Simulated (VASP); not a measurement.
Input of a VASP 6.6.1 run:

The input POSCAR:

```
Ir
1.0
    0.0000000000      1.9380815600      1.9380815600
    1.9380815600      0.0000000000      1.9380815600
    1.9380815600      1.9380815600      0.0000000000
Ir
1
Direct
    0.0000000000      0.0000000000      0.0000000000
```

The input INCAR.step1:

```
SYSTEM = Ir
ALGO = Normal ; EDIFF = 1E-5
ENCUT = 550 ; GGA = PE
GGA_COMPAT = .False. ; ISMEAR = 0
LASPH = .True. ; LCHARG = .False.
LREAL = .False. ; LWAVE = .True.
NBANDS = 10 ; NELM = 120
PREC = Accurate ; SIGMA = 0.05
```

Contents of INCAR.step2:

```
SYSTEM = Ir
ALGO = Normal ; EDIFF = 1E-6
ENCUT = 550 ; GGA_COMPAT = .False.
ISIF = 2 ; ISMEAR = 0
ISTART = 1 ; LASPH = .True.
LCHARG = .False. ; LMIXTAU = .True.
LREAL = .False. ; LWAVE = .False.
METAGGA = R2SCAN ; NBANDS = 10
NELM = 120 ; PREC = Accurate
SIGMA = 0.05
```

File KPOINTS:

```
k-points
0
Gamma
  20 20 20
  0 0 0
```

Potentials or basis: VASP PAW PBE potentials, release 64 (Ir).

The run is started by

```bash
$ cat potpaw_PBE.64/Ir/POTCAR > POTCAR
$ cp INCAR.step1 INCAR
$ mpirun -np 1 vasp_std > vasp.out
$ cp INCAR.step2 INCAR
$ mpirun -np 1 vasp_std > vasp.out
```

(1) Predict the band gap on the k mesh.

(2) Estimate the pressure.

Answers

(1) zero (an odd number of electrons rules out a gap without spin polarisation).

(2) -6.7 GPa.

Caveat: the cell stands under tension; the PAW data sets were made with another functional, which shifts forces and pressure a little; spin-orbit coupling is left out, which moves the levels of the heavy elements.

Cost: the r2SCAN single point behind this took 97 s of wall time on one MPI rank of Intel Xeon 8481C. The host was shared, so the time is rough.
